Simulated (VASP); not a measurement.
## Ti7SnO16: single point with PBEsol

Ti7SnO16:

```
CELL_PARAMETERS angstrom
9.24288 0.00000 0.00000
0.00000 9.24329 0.00000
0.00000 0.00000 8.92285
ATOMIC_POSITIONS crystal
Ti 0.99215 0.99231 0.99692
Ti 0.00890 0.00779 0.66793
Ti 0.99459 0.50690 0.00549
Ti 0.00866 0.49211 0.33744
Ti 0.99460 0.50476 0.66888
Ti 0.49505 0.00645 0.00651
Ti 0.50857 0.99199 0.33741
Ti 0.49434 0.00479 0.67022
Ti 0.49771 0.49772 0.00257
Ti 0.49914 0.49891 0.33267
Ti 0.50346 0.50234 0.66236
Ti 0.24718 0.24484 0.16120
Ti 0.26177 0.25296 0.49761
Ti 0.24251 0.25987 0.83304
Ti 0.25161 0.75045 0.16997
Ti 0.25024 0.74867 0.49476
Ti 0.75062 0.25168 0.17011
Ti 0.74941 0.24927 0.49490
Ti 0.74394 0.74019 0.17189
Ti 0.75743 0.75041 0.50753
Ti 0.74099 0.75782 0.83606
Sn 0.00008 0.99958 0.33226
Sn 0.25188 0.74824 0.83240
Sn 0.74872 0.25132 0.83243
O 0.15342 0.15466 0.99897
O 0.15681 0.15623 0.33261
O 0.15441 0.15314 0.66581
O 0.15117 0.64713 0.00806
O 0.15268 0.65333 0.33244
O 0.15109 0.64702 0.65674
O 0.64787 0.15041 0.00793
O 0.65441 0.15159 0.33253
O 0.64720 0.15080 0.65677
O 0.65149 0.65278 0.99890
O 0.65110 0.65012 0.33207
O 0.65297 0.65206 0.66614
O 0.34704 0.34796 0.99888
O 0.34928 0.34832 0.33288
O 0.34808 0.34764 0.66612
O 0.35314 0.84851 0.00808
O 0.34680 0.84738 0.33261
O 0.35297 0.84918 0.65662
O 0.84919 0.35241 0.00809
O 0.84831 0.34577 0.33256
O 0.84948 0.35254 0.65678
O 0.84641 0.84680 0.99872
O 0.84357 0.84282 0.33229
O 0.84665 0.84589 0.66635
O 0.09769 0.40278 0.16809
O 0.09920 0.40202 0.49691
O 0.09641 0.40189 0.83140
O 0.10129 0.89886 0.15585
O 0.10120 0.89872 0.50852
O 0.09532 0.90518 0.83257
O 0.59673 0.40233 0.16574
O 0.59747 0.40293 0.49858
O 0.59343 0.40661 0.83256
O 0.59696 0.90182 0.16793
O 0.59853 0.90103 0.49663
O 0.59823 0.90356 0.83145
O 0.40192 0.09842 0.16744
O 0.40353 0.09805 0.49682
O 0.40232 0.09574 0.83294
O 0.40305 0.59629 0.16643
O 0.40360 0.59666 0.49847
O 0.40692 0.59310 0.83205
O 0.89932 0.10073 0.15599
O 0.89946 0.10050 0.50884
O 0.90563 0.09483 0.83207
O 0.90084 0.59766 0.16717
O 0.90271 0.59708 0.49678
O 0.90411 0.59757 0.83308
```

```
Program             : VASP 6.6.1
Task                : single point
Functional          : PBEsol
Potentials or basis : VASP PAW PBE potentials, release 64 (Ti_sv, Sn_d, O)
Cutoff              : 600 eV
k mesh              : 1 × 1 × 1, shifted
Occupations         : fermi-dirac, width 0.05 eV
Spin                : no spin polarisation
```

```yaml
Pressure: 0.5 GPa
Largest_force: 0.082 eV/Å
Band_gap_on_the_k_mesh: 2.15 eV
```

Forces in eV/Å, atoms in the order of the input:
```
Ti   0.005  0.003 -0.013
Ti  -0.013 -0.010  0.018
Ti   0.018 -0.022 -0.062
Ti  -0.043  0.044 -0.032
Ti   0.025 -0.023 -0.010
Ti   0.017 -0.036 -0.072
Ti  -0.043  0.032 -0.028
Ti   0.023 -0.030 -0.026
Ti  -0.005  0.004 -0.021
Ti   0.004  0.003  0.001
Ti  -0.008  0.009  0.038
Ti   0.015  0.021  0.017
Ti  -0.014  0.010 -0.010
Ti   0.019 -0.037 -0.024
Ti   0.026 -0.014 -0.041
Ti   0.012 -0.026  0.056
Ti  -0.018  0.019 -0.033
Ti  -0.022  0.007  0.048
Ti   0.000  0.014 -0.043
Ti  -0.030 -0.010 -0.058
Ti   0.037 -0.021 -0.025
Sn  -0.008  0.005  0.011
Sn  -0.007  0.006  0.000
Sn   0.012 -0.010 -0.001
O   -0.033 -0.048 -0.021
O   -0.008 -0.008  0.015
O   -0.013 -0.004 -0.003
O   -0.019 -0.023  0.027
O   -0.029 -0.013 -0.015
O   -0.024 -0.019 -0.034
O   -0.011 -0.019  0.030
O   -0.021 -0.017 -0.018
O   -0.012 -0.028 -0.036
O   -0.016 -0.026  0.003
O   -0.014 -0.021  0.031
O   -0.024 -0.016  0.001
O    0.019  0.029 -0.004
O    0.013  0.008 -0.027
O    0.029  0.014 -0.003
O    0.017  0.015  0.028
O    0.014  0.029 -0.002
O    0.024  0.029 -0.034
O    0.029  0.009  0.025
O    0.023  0.025  0.001
O    0.026  0.023 -0.035
O    0.011  0.021 -0.007
O    0.008  0.010 -0.007
O    0.051  0.035  0.017
O    0.025 -0.018 -0.009
O    0.025 -0.029  0.055
O   -0.023  0.032  0.026
O   -0.003  0.010  0.021
O    0.000 -0.008 -0.016
O    0.008 -0.007 -0.001
O    0.023 -0.011  0.014
O    0.016 -0.024 -0.007
O    0.013 -0.015 -0.001
O    0.023 -0.017  0.002
O    0.019 -0.022  0.063
O   -0.034  0.026  0.031
O   -0.010  0.019  0.049
O   -0.003 -0.005  0.015
O   -0.035  0.042  0.036
O   -0.018  0.016  0.006
O   -0.017  0.018 -0.004
O    0.001 -0.001  0.000
O    0.003 -0.002  0.029
O   -0.004  0.001 -0.023
O   -0.011  0.011 -0.003
O   -0.005  0.013  0.052
O    0.002 -0.007  0.015
O   -0.035  0.031  0.024
```

Stress tensor (GPa, compression positive):
```
 0.39 -0.14 -0.03
-0.14  0.38  0.01
-0.03  0.01  0.65
```

Levels at points of the mesh, in eV from the valence-band top:
| k point | band 289 | band 290 | band 291 | band 292 | band 293 | band 294 |
| --- | --- | --- | --- | --- | --- | --- |
| (0.25, 0.25, 0.25) | -0.40 | -0.34 | -0.01 | 2.21 | 2.24 | 2.32 |

Run time: 12 min on 4 MPI ranks on Intel(R) Xeon(R) Platinum 8488C (Sapphire Rapids) (shared host), peak memory 0.45 GiB a rank.

Caveat: the PAW data sets were made with another functional, which shifts forces and pressure a little; spin-orbit coupling is left out, which moves the levels of the heavy elements; a shifted mesh leaves out Γ, where band edges can lie. A k mesh can miss the band edges.
